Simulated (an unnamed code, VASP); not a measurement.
**One calculation of Sc3As, two programs**

```
CELL_PARAMETERS angstrom
-1.79587 2.32778 5.13050
1.79587 -2.32778 5.13050
1.79587 2.32778 -5.13050
ATOMIC_POSITIONS crystal
Sc 0.29123 0.79123 0.50000
Sc 0.70877 0.20877 0.50000
Sc 0.00000 0.00000 0.00000
As 0.50000 0.50000 0.00000
```

Change from the starting cell: the structure that the rattled cell fell into.

Alike in both runs: functional PBE; k mesh 6 × 6 × 6; occupations gaussian, width 0.1 eV; no spin polarisation.

The unnamed code relaxed the structure, and its values are those at the end. VASP's run is a single point on that final structure, the one shown.

|  | VASP | unnamed code |
| --- | --- | --- |
| version | VASP 6.6.1 | unnamed code |
| potentials or method | VASP PAW PBE potentials, release 64 (Sc_sv, As) | scalar-relativistic, plane waves, PAW |
| plane-wave cutoff (eV) | 520 | 420 |
| valence electrons in the cell | 38 | 48 |

The unnamed code gave:

- gap on the k mesh at the Fermi level (eV): none
- pressure (GPa): -0.1
- rms of the force components (eV/Å): 0.006

**Question.** Estimate VASP's values.

**Answer.** gap on the k mesh at the Fermi level (eV): none; pressure (GPa): 0.1; rms of the force components (eV/Å): 0.000.

A gap of «none» marks a metal or a gap that the smearing closes. VASP's potentials hold 38 valence electrons a cell and the unnamed code's 48, so a difference there can come from the potentials and not from the codes.

The k mesh is coarse, so the values compare programs but aren't converged.

Time and hardware:

|  | unnamed code | VASP |
| --- | --- | --- |
| wall time | 24 s | not given |
| run on | 1 thread | 1 core |
| processor | Intel Xeon 6975P-C (Granite Rapids) | Intel Xeon Platinum 8488C (Sapphire Rapids) |
| launch command | `dft run input.yaml --threads 1 --pin off --max-ram 2560MiB --backend cpu --events-out ev --progress --plain --runs-dir out` | `mpirun -np 1 vasp_std > vasp.out` |

Each time is that of a single run on a host shared with other jobs, which can slow it. The unnamed code's time covers its whole relaxation, of 6 steps. The unnamed code was a development build. These times show the scale of the cost.
